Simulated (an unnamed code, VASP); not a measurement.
**BiMo2 in VASP and in the unnamed code**

```
CELL_PARAMETERS angstrom
3.26278 0.00000 0.00000
-1.63139 2.82565 0.00000
0.00000 0.00000 13.49558
ATOMIC_POSITIONS crystal
Bi 0.33333 0.66667 0.25000
Bi 0.66667 0.33333 0.75000
Mo 0.33333 0.66667 0.56068
Mo 0.66667 0.33333 0.06068
Mo 0.33333 0.66667 0.93932
Mo 0.66667 0.33333 0.43932
```

Alike in both runs: functional PBE; k mesh 6 × 6 × 2; occupations gaussian, width 0.1 eV; no spin polarisation.

The unnamed code relaxed the structure, and its values are those at the end. VASP's run is a single point on that final structure, the one shown.

|  | VASP | unnamed code |
| --- | --- | --- |
| version | VASP 6.6.1 | unnamed code |
| potentials or method | VASP PAW PBE potentials, release 64 (Bi_d, Mo_sv) | scalar-relativistic, plane waves, PAW |
| plane-wave cutoff (eV) | 520 | 420 |
| valence electrons in the cell | 86 | 86 |

```tsv
	VASP	unnamed code	unnamed code less VASP
gap on the k mesh at the Fermi level (eV)	none	none	-
pressure (GPa)	0.2	0.0	-0.26
rms of the force components (eV/Å)	0.009	0.014	+0.0048
```

A gap of «none» marks a metal or a gap that the smearing closes.

The k mesh is coarse, so the values compare programs but aren't converged. Neither program's run includes spin-orbit coupling.

Time and hardware:

|  | VASP | unnamed code |
| --- | --- | --- |
| wall time | not given | 72 s |
| run on | 1 core | 1 thread |
| processor | virtual AMD Turin | Arm Neoverse V1 |
| launch command | `mpirun -np 1 vasp_std > vasp.out` | `dft run input.yaml --threads 1 --pin off --max-ram 2560MiB --backend cpu --events-out ev --progress --plain --runs-dir out` |

Each time is that of a single run on a host shared with other jobs, which can slow it. The unnamed code's time covers its whole relaxation, of 12 steps. The unnamed code was a development build. These times show the scale of the cost.
